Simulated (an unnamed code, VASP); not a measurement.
# Bi in VASP and in the unnamed code

```
Bi
1.0
     3.09453    0.00000    0.00000
    -1.54727    2.67994    0.00000
     0.00000    0.00000    4.78773
Bi
2
Cartesian
  0.0000 1.7866 1.1969
  1.5473 0.8933 3.5908
```

Alike in both runs: task relaxation of cell and atoms; functional r2SCAN; k mesh 6 × 6 × 4; occupations gaussian, width 0.1 eV; no spin polarisation.

|  | VASP | unnamed code |
| --- | --- | --- |
| version | VASP 6.6.1 | unnamed code |
| potentials or method | VASP PAW PBE potentials, release 64 (Bi_d), cutoff 600 eV | scalar-relativistic, plane waves, PAW |
| valence electrons in the cell | 30 | 30 |

|  | VASP | unnamed code | unnamed code less VASP |
| --- | --- | --- | --- |
| gap on the k mesh at the Fermi level, each at its own relaxed structure (eV) | none | none | - |
| relaxed volume (Å³/atom) | 30.77 | 30.89 | +0.116 |
| relaxed cell length with the largest relative difference (Å) | 5.868 | 5.843 | -0.0244 |

VASP's potentials were made for PBE, not for r2SCAN. A gap of «none» marks a metal or a gap that the smearing closes.

The k mesh is coarse, so the values compare programs but aren't converged. Neither program's run includes spin-orbit coupling. Noted on VASP's run: the volume moved by over 15 %.

How long it took:

|  | VASP | unnamed code |
| --- | --- | --- |
| wall time | not given | 8.1 s |
| run on | 1 core | 1 thread |
| processor | Intel Xeon 8259CL | AMD EPYC 9R45 (Zen 5) |
| launch command | `mpirun -np 1 vasp_std > vasp.out` | `dft run input.yaml --threads 1 --pin off --max-ram 2560MiB --backend cpu --events-out ev --progress --plain --runs-dir out` |

Each time is that of a single run on a host shared with other jobs, which can slow it. The unnamed code's time covers its whole relaxation, of 7 steps. The unnamed code was a development build. These times show the scale of the cost.
